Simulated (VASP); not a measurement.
Write the native input for VASP 6.6.1 that does the following.

```
Task                   : single point
Functional             : PBE
Potentials or basis    : VASP PAW PBE potentials, release 64 (Ge_d, Pt)
Cutoff                 : 500 eV
k mesh                 : 6 × 6 × 1
Occupations            : gaussian, width 0.2 eV
Spin                   : no spin polarisation
Dipole correction      : no
Further INCAR settings : ALGO = Normal; EDIFF = 1e-06; NBANDS = 49
```

The structure of Ge5Pt lies in POSCAR:

```
Ge5Pt
1.0
    2.8643594063     -0.0000000026      0.0000000000
   -1.4321797009      2.4806080127      0.0000000000
    0.0000000000      0.0000000000     16.1051967587
Ge Pt
5 1
Direct
    0.0000000000      0.0000000000      0.8593759755
    0.6666666667      0.3333333333      0.6730100062
    0.0000000000      0.0000000000      0.5000000000
    0.6666666667      0.3333333333      0.3269899938
    0.0000000000      0.0000000000      0.1406240245
    0.6666666667      0.3333333333      0.0000000000
```

The cell was generated, and may not be a known phase.

One way to write it, as run:

INCAR

```
  PREC = Accurate
  ENCUT = 500
  EDIFF = 1E-6
  ISMEAR = 0
  SIGMA = 0.2
  LREAL = F
  LASPH = T
  NELM = 120
  ALGO = Normal
  ISIF = 2
  LWAVE = F
  LCHARG = F
  GGA = PE
  NBANDS = 49
  GGA_COMPAT = F
```

KPOINTS

```
Automatic mesh
0
Gamma
  6 6 1
```

Potentials or basis: VASP PAW PBE potentials, release 64 (Ge_d, Pt).

The run is started by

```bash
$ cat potpaw_PBE.64/Ge_d/POTCAR potpaw_PBE.64/Pt/POTCAR > POTCAR
$ mpirun -np 1 vasp_std > vasp.out
```

It gave:

```yaml
Pressure: -0.2 GPa
Largest_force: 0.027 eV/Å
Band_gap_on_the_k_mesh: zero (bands 40 and 41 overlap by 5.13 eV)
```

Caveat: the k points lie up to 0.42 Å⁻¹ apart, too coarse for converged energies and pressures of a metal; spin-orbit coupling is left out, which moves the levels of the heavy elements.

Wall time 72 s on 1 thread of Intel Xeon 8481C, on a shared host, peak memory 0.25 GiB.
